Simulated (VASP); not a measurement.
# GaN in VASP: single point with PBE+D3(BJ)

Aim: the single point of GaN with PBE+D3(BJ).

Everything below comes from runs of VASP 6.6.1. Logs are shortened: lines on timing, memory, paths and dates and some standing lists are left out, and cuts for length are marked.

### 1 The cell of the first run

The cell holds a slab with vacuum, 2 atoms: a = 3.233 Å, b = 3.233 Å, c = 22.780 Å, α = 90.00°, β = 90.00°, γ = 120.00°.

### 2 Single point, PBE+D3(BJ)

Input file INCAR:

```
ALGO = Normal
DIPOL = 0.5 0.5 0.340
EDIFF = 1E-6
ENCUT = 520
GGA = PE
GGA_COMPAT = False
IDIPOL = 3
ISIF = 2
ISMEAR = 0
IVDW = 12
LASPH = True
LCHARG = False
LDIPOL = True
LREAL = False
LWAVE = False
NBANDS = 16
NELM = 120
NELMDL = -8
PREC = Accurate
SIGMA = 0.04
```

Input file KPOINTS:

```
k-points
0
Gamma
  12 12 1
```

Input file POSCAR:

```
GaN
1.0
    3.2334073442      0.0000000000      0.0000000000
   -1.6167036721      2.8002129009      0.0000000000
    0.0000000000      0.0000000000     22.7800000000
Ga N
1 1
Direct
    0.3333333333      0.6666666667      0.3394644350
    0.6666666667      0.3333333333      0.3396329679
```

Potentials or basis: VASP PAW PBE potentials, release 64 (Ga_d, N).

Command:

```sh
> cat potpaw_PBE.64/Ga_d/POTCAR potpaw_PBE.64/N/POTCAR > POTCAR
> mpirun -np 1 vasp_std > vasp.out
```

OUTCAR:

```text
EDIFF = 1E-6
   ENCUT = 520
   GGA = PE
   ISIF = 2
   ISMEAR = 0
   IVDW = 12
   LASPH = True
   LREAL = False
   NELM = 120
   NELMDL = -8
   PREC = Accurate
 IVDW          = 12

 ion  position               nearest neighbor table
   1  0.333  0.667  0.339-   2 1.87   2 1.87   2 1.87
   2  0.667  0.333  0.340-   1 1.87   1 1.87   1 1.87

  LATTYP: Found a hexagonal cell.
 ALAT       =     3.2334073442
 C/A-ratio  =     7.0451995604

  Lattice vectors:

 A1 = (   3.2334073442,   0.0000000000,   0.0000000000)
 A2 = (  -1.6167036721,   2.8002129009,   0.0000000000)
 A3 = (   0.0000000000,   0.0000000000,  22.7800000000)

Analysis of symmetry for initial positions (statically):
=====================================================================
 Subroutine PRICEL returns:
 Original cell was already a primitive cell.

 Routine SETGRP: Setting up the symmetry group for a
 hexagonal supercell.

 Subroutine GETGRP returns: Found  6 space group operations
 (whereof  6 operations were pure point group operations)
 out of a pool of 24 trial point group operations.

The static configuration has the point symmetry C_3v.

Analysis of symmetry for dynamics (positions and initial velocities):
=====================================================================
 Subroutine PRICEL returns:
 Original cell was already a primitive cell.

 Routine SETGRP: Setting up the symmetry group for a
 hexagonal supercell.

 Subroutine GETGRP returns: Found  6 space group operations
 (whereof  6 operations were pure point group operations)
 out of a pool of 24 trial point group operations.

The dynamic configuration has the point symmetry C_3v.

 Subroutine INISYM returns: Found  6 space group operations
 (whereof  6 operations are pure point group operations),
 and found     1 'primitive' translations

----------------------------------------------------------------------------------------

                                     Primitive cell

  volume of cell :     206.2553

  direct lattice vectors                    reciprocal lattice vectors
     3.233407344  0.000000000  0.000000000     0.309271271  0.178557852  0.000000000
    -1.616703672  2.800212901  0.000000000     0.000000000  0.357115703  0.000000000
     0.000000000  0.000000000 22.780000000     0.000000000  0.000000000  0.043898156

  length of vectors
[... 79 lines left out ...]
   NSW    =      0    number of steps for IOM
   IBRION =     -1    ionic relax: 0-MD 1-quasi-New 2-CG
   NFREE  =      0    steps in history (QN), initial steepest desc. (CG)
   ISIF   =      2    stress and relaxation
   ISYM   =      2    0-nonsym 1-usesym 2-fastsym
   POTIM  = 0.5000    time-step for ionic-motion
   TEBEG  =    0.0;   TEEND  =   0.0 temperature during run
   PSTRESS=    0.0 pullay stress
   NELECT =      18.0000    total number of electrons
   NUPDOWN=      -1.0000    fix difference up-down
   EMIN   =  10.00;   EMAX   =-10.00  energy-range for DOS
   EFERMI =   0.00;   METHOD = LEGACY
   ISMEAR =     0;   SIGMA  =   0.04  broadening in eV -4-tet -1-fermi 0-gaus
   EFERMI_NEDOS =   21; number of points for ismear=-14 and -15
   IALGO  =     38    algorithm
   IMIX   =      4    mixing-type and parameters
     AMIX     =   0.40;   BMIX     =  1.00
     AMIX_MAG =   1.60;   BMIX_MAG =  1.00
  volume/ion in A,a.u.               =     103.13       695.94
  Fermi-wavevector in a.u.,A,eV,Ry     =   0.726157  1.372238  7.174409  0.527304
  Thomas-Fermi vector in A             =   1.817060
   LORBIT       =      0    0 simple, 1 ext, 2 COOP (PROOUT), +10 PAW based schemes
   GGA     = PE    functional components
   LHFCALC =     F    Hartree Fock is set to
   AEXX    =    0.0000 exact exchange contribution
   IVDW    =    12    specifies the selected vdW correction
   LEPSILON=     F    determine dielectric tensor
   LRPA    =     F    only Hartree local field effects (RPA)
 non-spin polarized calculation
 Gauss-broadening in eV      SIGMA  =   0.04
  energy-cutoff  :      520.00
  volume of cell :      206.26
 maximum number of plane-waves:      5634
   NGX = 13   NGY = 13   NGZ = 85

 dipolmoment           0.000000      0.000000     -0.000000 electrons x Angstroem

 number of electron      17.9999993 magnetization

 dipolmoment           0.000000      0.000000      0.001115 electrons x Angstroem

 Free energy of the ion-electron system (eV)
  ---------------------------------------------------
  ext. energy  EPLUGINS =         0.00000000
  ---------------------------------------------------
  free energy    TOTEN  =       -11.44952239 eV

  energy without entropy =      -11.44952239  energy(sigma->0) =      -11.44952239

 E-fermi :  -3.9975     XC(G=0):  -1.9194

 val. band max:       -4.1638256284   @ k =   0.3333   0.3333   0.0000
 cond. band min:      -2.1287105213   @ k =   0.0000   0.0000   0.0000
 fundamental gap:      2.0351151071
 Fermi energy:        -3.9974958062

 k-point     1 :       0.0000    0.0000    0.0000
  band No.  band energies     occupation
      1     -19.3525      2.00000
      2     -17.5534      2.00000
      3     -17.5534      2.00000
      4     -17.3420      2.00000
      5     -17.3420      2.00000
      6     -16.6560      2.00000
[... 338 lines left out ...]
      3     -17.4376      2.00000
      4     -17.3908      2.00000
      5     -17.2726      2.00000
      6     -15.1392      2.00000
[... 8 lines left out ...]
     15       6.8786      0.00000
     16       7.2382      0.00000

------------------------ aborting loop because EDIFF is reached ----------------------------------------

 vacuum level on the upper side and lower side of the slab       (xc-potential included)         0.003        -0.019

 Edisp (eV)   -0.17396

 E8    (eV) :    -0.0739

  FORCE on cell =-STRESS in cart. coord.  units (eV):
  Direction    XX          YY          ZZ          XY          YZ          ZX
  --------------------------------------------------------------------------------------
  -------------------------------------------------------------------------------------
  Total      -0.93165    -0.93165    -0.01227    -0.00000     0.00000     0.00000
  in kB      -7.23696    -7.23696    -0.09534    -0.00000     0.00000     0.00000
  external pressure =       -4.86 kB  Pullay stress =        0.00 kB

 VOLUME and BASIS-vectors are now :
 -----------------------------------------------------------------------------
  energy-cutoff  :      520.00
  volume of cell :      206.26
      direct lattice vectors                 reciprocal lattice vectors
     3.233407344  0.000000000  0.000000000     0.309271271  0.178557852  0.000000000
    -1.616703672  2.800212901  0.000000000     0.000000000  0.357115703  0.000000000
     0.000000000  0.000000000 22.780000000     0.000000000  0.000000000  0.043898156

 POSITION                                       TOTAL-FORCE (eV/Angst)
 -----------------------------------------------------------------------------------
     -0.00000      1.86681      7.73300        -0.000000      0.000000      0.013549
      1.61670      0.93340      7.73684         0.000000     -0.000000     -0.013549
 -----------------------------------------------------------------------------------
    total drift:                                0.000006     -0.000003     -0.001044

  FREE ENERGIE OF THE ION-ELECTRON SYSTEM (eV)
  ---------------------------------------------------
  free  energy   TOTEN  =       -11.6234840816 eV

  energy  without entropy=      -11.6234840816  energy(sigma->0) =      -11.62348408

 vacuum level on the upper side and lower side of the slab         1.143         1.120
```

stdout:

```text
POSCAR found type information on POSCAR GaN
 POSCAR found :  2 types and       2 ions
 scaLAPACK will be used
 LDA part: xc-table for (Slater+PW92), standard interpolation
 POSCAR, INCAR and KPOINTS ok, starting setup
 FFT: planning ... GRIDC
 FFT: planning ... GRID_SOFT
 FFT: planning ... GRID
 WAVECAR not read
 entering main loop
```

Wall time 1.8 min (1 thread of AMD EPYC 7R43 (Zen 3), shared host); peak memory 0.28 GiB.

Results:

- Free energy: -11.6235 eV
- Largest force: 0.014 eV/Å
- Band gap on the k mesh: 2.04 eV (least direct gap 2.39 eV)
- Dispersion energy per atom: -0.087 eV

Forces in eV/Å, atoms in the order of the input:
```
Ga   0.000  0.000  0.014
N    0.000  0.000 -0.014
```

Levels at points of the mesh, in eV from the valence-band top:
```tsv
k point	band 5	band 6	band 7	band 8	band 9	band 10	band 11	band 12	band 13	band 14
(0.00, 0.00, 0.00)	-13.18	-12.49	-2.51	-0.36	-0.36	2.04	4.77	5.10	5.56	5.88
(0.50, 0.00, 0.00)	-13.10	-11.32	-6.04	-2.08	-0.33	4.71	5.08	8.17	9.18	9.43
```
